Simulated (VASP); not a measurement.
# Hf3NbO (R-3m) in VASP: notebook, part 2 of 2

VASP 6.6.1. The steps go on from the part before.

## (4) Single point, PBE, collinear spin, zero start

This run uses another cell than the first one, of 18.03 Å³/atom.

INCAR

```
PREC = Accurate
ENCUT = 600
EDIFF = 1E-6
ISMEAR = 0
SIGMA = 0.1
LREAL = False
LASPH = True
NELM = 200
ALGO = Normal
ISIF = 2
LWAVE = False
LCHARG = False
ISPIN = 2
MAGMOM = 0 0 0 0 0
LORBIT = 11
LMAXMIX = 4
GGA = PE
NBANDS = 36
GGA_COMPAT = False
```

KPOINTS

```
Automatic mesh
0
Gamma
  6 6 6
```

POSCAR

```
Hf3NbO
1.0
    2.3788009300      1.3734013600      4.5994562600
   -2.3788009300      1.3734013600      4.5994562600
    0.0000000000     -2.7468027100      4.5994562600
Hf Nb O
3 1 1
Direct
    0.5000000000      0.5000000000      0.0000000000
    0.0000000000      0.5000000000      0.5000000000
    0.5000000000      0.0000000000      0.5000000000
    0.5000000000      0.5000000000      0.5000000000
    0.0000000000      0.0000000000      0.0000000000
```

Potentials or basis: VASP PAW PBE potentials, release 64 (Hf_pv, Nb_sv, O).

Launch:

```console
> cat potpaw_PBE.64/Hf_pv/POTCAR potpaw_PBE.64/Nb_sv/POTCAR potpaw_PBE.64/O/POTCAR > POTCAR
> mpirun -np 1 vasp_std > vasp.out
```

OUTCAR:

```text
PREC = Accurate
   ENCUT = 600
   EDIFF = 1E-6
   ISMEAR = 0
   LREAL = False
   LASPH = True
   NELM = 200
   ISIF = 2
   ISPIN = 2
   LORBIT = 11
   GGA = PE

 ion  position               nearest neighbor table
   1  0.500  0.500  0.000-   2 2.38   3 2.38   3 2.38   2 2.38   5 2.38   5 2.38   4 2.68   4 2.68

   2  0.000  0.500  0.500-   1 2.38   5 2.38   5 2.38   1 2.38   3 2.38   3 2.38   4 2.68   4 2.68

   3  0.500  0.000  0.500-   1 2.38   5 2.38   1 2.38   5 2.38   2 2.38   2 2.38   4 2.68   4 2.68

   4  0.500  0.500  0.500-   1 2.68   1 2.68   3 2.68   2 2.68   3 2.68   2 2.68
   5  0.000  0.000  0.000-   2 2.38   3 2.38   2 2.38   3 2.38   1 2.38   1 2.38

  LATTYP: Found a trigonal (rhomboedric) cell.
 ALAT       =     5.3572309123
 COS(alpha) =     0.6056648755

  Lattice vectors:

 A1 = (   2.3788009300,   1.3734013600,   4.5994562600)
 A2 = (  -2.3788009300,   1.3734013600,   4.5994562600)
 A3 = (   0.0000000000,  -2.7468027100,   4.5994562600)

Analysis of symmetry for initial positions (statically):
=====================================================================
 Subroutine PRICEL returns:
 Original cell was already a primitive cell.

 Routine SETGRP: Setting up the symmetry group for a
 trigonal (rhombohedral) supercell.

 Subroutine GETGRP returns: Found 12 space group operations
 (whereof 12 operations were pure point group operations)
 out of a pool of 12 trial point group operations.

The static configuration has the point symmetry D_3d.

Analysis of symmetry for dynamics (positions and initial velocities):
=====================================================================
 Subroutine PRICEL returns:
 Original cell was already a primitive cell.

 Routine SETGRP: Setting up the symmetry group for a
 trigonal (rhombohedral) supercell.

 Subroutine GETGRP returns: Found 12 space group operations
 (whereof 12 operations were pure point group operations)
 out of a pool of 12 trial point group operations.

The dynamic configuration has the point symmetry D_3d.

[... 173 lines left out ...]
 fundamental gap:      0.0348689384
 Fermi energy:         5.7174346602

 spin component 1

 k-point     1 :       0.0000    0.0000    0.0000
  band No.  band energies     occupation
      1     -48.7346      1.00000
      2     -28.1129      1.00000
      3     -26.0139      1.00000
      4     -26.0139      1.00000
      5     -25.7735      1.00000
      6     -25.0657      1.00000
[... 925 lines left out ...]
     35      10.4871      0.00000
     36      11.4829      0.00000

 [... further k-points ...]

 spin component 2

 k-point     1 :       0.0000    0.0000    0.0000
  band No.  band energies     occupation
      1     -48.7346      1.00000
      2     -28.1129      1.00000
      3     -26.0139      1.00000
      4     -26.0139      1.00000
      5     -25.7735      1.00000
      6     -25.0657      1.00000
[... 925 lines left out ...]
     35      10.4871      0.00000
     36      11.4829      0.00000

 [... further k-points ...]

------------------------ aborting loop because EDIFF is reached ----------------------------------------

  FORCE on cell =-STRESS in cart. coord.  units (eV):
  Direction    XX          YY          ZZ          XY          YZ          ZX
  --------------------------------------------------------------------------------------
  -------------------------------------------------------------------------------------
  Total       28.8111114     28.8111114     10.5813438      0.0000000      0.0000000      0.0000000
  in kB      511.9850498    511.9850494    188.0347399      0.0000000      0.0000001      0.0000000
  external PRESSURE =     404.0016130 kB  Pullay stress =       0.0000000 kB

 VOLUME and BASIS-vectors are now :
 -----------------------------------------------------------------------------
  energy-cutoff  :      600.00
  volume of cell :       90.16
      direct lattice vectors                 reciprocal lattice vectors
     2.378800930  1.373401360  4.599456260     0.210189930  0.121353212  0.072472335
    -2.378800930  1.373401360  4.599456260    -0.210189930  0.121353212  0.072472335
     0.000000000 -2.746802710  4.599456260     0.000000000 -0.242706425  0.072472335

 POSITION                                       TOTAL-FORCE (eV/Angst)
 -----------------------------------------------------------------------------------
      0.00000      1.37340      4.59946         0.000000      0.000000     -0.000000
     -1.18940     -0.68670      4.59946         0.000000     -0.000000      0.000000
      1.18940     -0.68670      4.59946         0.000000     -0.000000      0.000000
      0.00000      0.00000      6.89918        -0.000000      0.000000     -0.000000
      0.00000      0.00000      0.00000        -0.000000     -0.000000      0.000000
 -----------------------------------------------------------------------------------
    total drift:                               -0.000000      0.000000     -0.000000

  FREE ENERGIE OF THE ION-ELECTRON SYSTEM (eV)
  ---------------------------------------------------
  free  energy   TOTEN  =       -35.6266984882 eV

  energy  without entropy=      -35.6062180420  energy(sigma->0) =      -35.61645827

 total charge

# of ion       s       p       d       tot
------------------------------------------
    1        0.461   6.419   2.542   9.421
    2        0.461   6.419   2.542   9.421
    3        0.461   6.419   2.542   9.421
    4        2.217   5.935   2.818  10.969
    5        1.552   3.391   0.000   4.943
--------------------------------------------------
tot          5.151  28.581  10.444  44.177

 magnetization (x)

# of ion       s       p       d       tot
------------------------------------------
    1        0.000  -0.000   0.000   0.000
    2        0.000  -0.000   0.000   0.000
    3        0.000  -0.000   0.000   0.000
    4        0.000   0.000  -0.000   0.000
    5       -0.000  -0.000   0.000  -0.000
--------------------------------------------------
tot          0.000  -0.000  -0.000   0.000
```

OSZICAR:

```text
N       E                     dE             d eps       ncg     rms          rms(c)
DAV:   1     0.379334159352E+03    0.37933E+03   -0.28274E+04  4608   0.149E+03
DAV:   2    -0.111682688821E+02   -0.39050E+03   -0.36590E+03  5512   0.451E+02
DAV:   3    -0.377487026451E+02   -0.26580E+02   -0.25107E+02  7488   0.839E+01
DAV:   4    -0.391742134861E+02   -0.14255E+01   -0.14005E+01  6704   0.163E+01
DAV:   5    -0.392413270832E+02   -0.67114E-01   -0.67027E-01  6992   0.325E+00    0.911E+01
DAV:   6    -0.375838070813E+02    0.16575E+01   -0.15962E+01  6660   0.264E+01    0.414E+01
DAV:   7    -0.405469448375E+02   -0.29631E+01   -0.34173E+01  7116   0.360E+01    0.382E+01
DAV:   8    -0.361084869882E+02    0.44385E+01   -0.50283E+00  6340   0.118E+01    0.987E+00
DAV:   9    -0.356361455603E+02    0.47234E+00   -0.16092E+00  7512   0.780E+00    0.236E+00
DAV:  10    -0.356308277904E+02    0.53178E-02   -0.17821E-01  6720   0.250E+00    0.970E-01
DAV:  11    -0.356272260783E+02    0.36017E-02   -0.20267E-02  6748   0.118E+00    0.898E-01
DAV:  12    -0.356271773278E+02    0.48750E-04   -0.37984E-03  6168   0.442E-01    0.505E-01
DAV:  13    -0.356266977276E+02    0.47960E-03   -0.93875E-04  5612   0.223E-01    0.317E-02
DAV:  14    -0.356267057435E+02   -0.80159E-05   -0.12291E-04  6660   0.658E-02    0.746E-02
DAV:  15    -0.356267018642E+02    0.38793E-05   -0.45297E-06  5520   0.160E-02    0.534E-02
DAV:  16    -0.356266982447E+02    0.36195E-05   -0.14145E-05  7692   0.286E-02    0.890E-03
DAV:  17    -0.356266984882E+02   -0.24347E-06   -0.95423E-07  3556   0.582E-03
   1 F= -.35626698E+02 E0= -.35616458E+02  d E =-.204804E-01  mag=    -0.0000
```

stdout:

```text
POSCAR found type information on POSCAR HfNbO
 POSCAR found :  3 types and       5 ions
 scaLAPACK will be used
 LDA part: xc-table for (Slater+PW92), standard interpolation
 POSCAR, INCAR and KPOINTS ok, starting setup
 FFT: planning ... GRIDC
 FFT: planning ... GRID_SOFT
 FFT: planning ... GRID
 WAVECAR not read
 entering main loop
```

It took 11 min on 1 thread of Oxide Virtual Turin-like, shared host; peak memory 0.48 GiB.

What came out:

| Property | Result |
| --- | --- |
| Free energy | -35.6267 eV |
| Pressure | 40.4 GPa |
| Net moment | 0.00 μB per cell |
| Valence electrons inside the program's atomic spheres | Hf 9.42; Nb 10.97; O 4.94 |

Caveat: the stress differs along the axes, from 19 to 51 GPa; no moment was typed at the start, so none could form; spin-orbit coupling is left out, which moves the levels of the heavy elements.

## (5) Single point, PBE

INCAR

```
ALGO     = Normal         # electronic algorithm
EDIFF    = 1E-6           # SCF threshold, eV
ENCUT    = 600            # plane-wave cutoff, eV
GGA      = PE             # functional
GGA_COMPAT= F            
ISIF     = 2              # what is computed and relaxed
ISMEAR   = 0              # smearing method
LASPH    = T              # aspherical terms in the spheres
LCHARG   = F              # write CHGCAR
LREAL    = F              # projectors in reciprocal space
LWAVE    = F              # write WAVECAR
NBANDS   = 32             # bands
NELM     = 120            # most SCF steps
PREC     = Accurate       # precision mode
SIGMA    = 0.1            # smearing width, eV
```

KPOINTS

```
k-points
0
Gamma
  12 12 12
```

POSCAR, as its differences from that of step 4:

```diff
@@ -2,5 +2,5 @@
 1.0
-    2.3788009300      1.3734013600      4.5994562600
-   -2.3788009300      1.3734013600      4.5994562600
-    0.0000000000     -2.7468027100      4.5994562600
+    2.7795981148      1.6048017198      4.6054230827
+   -2.7795981148      1.6048017198      4.6054230827
+    0.0000000000     -3.2096034396      4.6054230827
 Hf Nb O
```

Launch:

```console
> cat potpaw_PBE.64/Hf_pv/POTCAR potpaw_PBE.64/Nb_sv/POTCAR potpaw_PBE.64/O/POTCAR > POTCAR
> mpirun -np 1 vasp_std > vasp.out
```

Wall time 34 min (1 thread of Oxide Virtual Turin-like, shared host); peak memory 0.92 GiB.

It converged, with:

```
Free energy            : -39.3500 eV
Pressure               : -0.4 GPa
Band gap on the k mesh : zero (an odd number of electrons rules out a gap without spin polarisation)
```

Stress tensor (GPa, compression positive):
```
-0.43  0.00  0.00
 0.00 -0.43  0.00
 0.00  0.00 -0.34
```

Levels at points of the mesh, in eV from the Fermi level:
```csv
k point,band 22,band 23,band 24,band 25,band 26,band 27
"(0.00, 0.00, 0.00)",-2.19,-1.12,-1.12,-0.80,-0.80,0.43
"(0.50, 0.00, 0.00)",-1.29,-0.85,0.16,0.57,0.68,0.75
"(0.50, 0.50, 0.00)",-0.57,-0.50,0.09,0.30,0.36,0.60
"(0.50, 0.50, 0.50)",-0.34,-0.34,0.04,0.18,0.18,0.46
```

Caveat: spin-orbit coupling is left out, which moves the levels of the heavy elements.

## (6) The runs side by side

| task | spin | cell | k mesh | gap on the mesh (eV) | pressure (GPa) |
| --- | --- | --- | --- | --- | --- |
| single point | off | a = 5.600 Å, angles 59.6°, 5 atoms | 6 × 6 × 6 | none | -0.4 |
| relaxation of cell and atoms | off | relaxed from a = 5.357 Å, angles 52.7°, 5 atoms | 6 × 6 × 6 | none | 0.0 |
| single point | collinear, zero start | a = 5.357 Å, angles 52.7°, 5 atoms | 6 × 6 × 6 | none | 40.4 |
| single point | off | a = 5.614 Å, angles 59.4°, 5 atoms | 12 × 12 × 12 | none | -0.4 |

Alike in all rows: level PBE; potentials or basis VASP PAW PBE potentials, release 64 (Hf_pv, Nb_sv, O); cutoff (eV) 600; smearing gaussian 0.1 eV.

Caveats: spin-orbit coupling is left out, which moves the levels of the heavy elements; the volume moved by over 15 % at a fixed basis, so the end points are rough (at least some runs); the stress differs along the axes, from 19 to 51 GPa (at least some runs); no moment was typed at the start, so none could form (at least some runs).

Total energies depend on the potentials used, so only differences within one code and one set of settings carry meaning.

The gap in the log of VASP goes by the Fermi energy; the results here count the filled bands.